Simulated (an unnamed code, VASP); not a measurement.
# One calculation of AgCl, two programs

Contents of INCAR:

```
SYSTEM = AgCl
PREC = Accurate ; ENCUT = 520
EDIFF = 1E-6 ; ISMEAR = -1
SIGMA = 0.02 ; LREAL = .False.
LASPH = .True. ; NELM = 100
ALGO = Normal ; ISIF = 2
LWAVE = .False. ; LCHARG = .False.
GGA = PE ; NBANDS = 16
```

Contents of KPOINTS:

```
regular mesh
0
Gamma
  8 8 8
  0 0 0
```

The input POSCAR:

```
AgCl
1.0
    0.0000000000      2.7525824727      2.8147472500
    2.7525824727      0.0000000000      2.8147472500
    2.7525824727      2.7525824727      0.0000000000
Ag Cl
1 1
Direct
    0.5000000000      0.5000000000      0.5000000000
    0.0000000000      0.0000000000      0.0000000000
```

Input for the unnamed code:

```yaml
crystal:
  lattice:
    - [0.0, 2.7525824727, 2.81474725]
    - [2.7525824727, 0.0, 2.81474725]
    - [2.7525824727, 2.7525824727, 0.0]
  atoms:
    - { symbol: Ag, position: [0.5, 0.5, 0.5] }
    - { symbol: Cl, position: [0.0, 0.0, 0.0] }
kpoints:
  mp_grid: { grid: [8, 8, 8] }
scf:
  occupations: { method: fermi_dirac, width: 0.02 }
hamiltonian:
  xc: pbe
  pseudopotentials: { kind: all_electron, lapw: { basis_error: 0.0005 } }
output:
  forces: true
  stress: true
  eigenvalues: true
```

Change from the starting cell: z stretched by +1.5 % at fixed volume.

Alike in both runs: task single point; functional PBE; k mesh 8 × 8 × 8; occupations fermi-dirac, width 0.02 eV; no spin polarisation.

|  | VASP | unnamed code |
| --- | --- | --- |
| version | VASP 6.6.1 | unnamed code |
| potentials or method | VASP PAW PBE potentials, release 64 (Ag, Cl), cutoff 520 eV | all-electron LAPW, scalar-relativistic |

The unnamed code gave:

- gap on the k mesh at the Fermi level (eV): 0.85
- pressure (GPa): 1.7
- traceless stress, the component that is largest in VASP (GPa): -0.38

Problem. Which values does VASP return?

Solution. gap on the k mesh at the Fermi level (eV): 0.84; pressure (GPa): 1.5; traceless stress, the component that is largest in VASP (GPa): -0.37.

The unnamed code ran all-electron here, and VASP with PAW potentials.
